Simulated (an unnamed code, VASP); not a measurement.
# KHf2O2: VASP beside the unnamed code

```
K Hf O
1.0
     4.24694    0.00000    0.00000
    -2.12347    3.67796    0.00000
     0.00000    0.00000    6.10066
K Hf O
1 2 2
Direct
  0.00000 0.00000 0.50000
  0.33333 0.66667 0.50000
  0.66667 0.33333 0.50000
  0.00000 0.00000 0.79532
  0.00000 0.00000 0.20468
```

Alike in both runs: task relaxation of cell and atoms; functional PBE; k mesh 6 × 6 × 4; occupations gaussian, width 0.1 eV; no spin polarisation.

|  | VASP | unnamed code |
| --- | --- | --- |
| version | VASP 6.6.1 | unnamed code |
| potentials or method | VASP PAW PBE potentials, release 64 (K_sv, Hf_pv, O), cutoff 600 eV | scalar-relativistic, plane waves, PAW |
| valence electrons in the cell | 41 | 73 |

VASP gave:

| Item | Value |
| --- | --- |
| gap on the k mesh at the Fermi level, each at its own relaxed structure (eV) | none |
| relaxed volume (Å³/atom) | 29.42 |
| relaxed cell length with the largest relative difference (Å) | 5.320 |

What did the unnamed code give for the same quantities?

gap on the k mesh at the Fermi level, each at its own relaxed structure (eV): none; relaxed volume (Å³/atom): 30.76; relaxed cell length with the largest relative difference (Å): 5.430.

A gap of «none» marks a metal or a gap that the smearing closes. VASP's potentials hold 41 valence electrons a cell and the unnamed code's 73, so a difference there can come from the potentials and not from the codes.

Neither program's run includes spin-orbit coupling. Noted on VASP's run: the volume moved by over 15 %.

Time and hardware:

|  | VASP | unnamed code |
| --- | --- | --- |
| wall time | not given | 143 s |
| run on | 1 core | 1 thread |
| processor | Intel Xeon Platinum 8375C (Ice Lake) | Arm Neoverse V1 |
| launch command | `mpirun -np 1 vasp_std > vasp.out` | `dft run input.yaml --threads 1 --pin off --max-ram 2560MiB --backend cpu --events-out ev --progress --plain --runs-dir out` |

Each time is that of a single run on a host shared with other jobs, which can slow it. The unnamed code's time covers its whole relaxation, of 16 steps. The unnamed code was a development build.
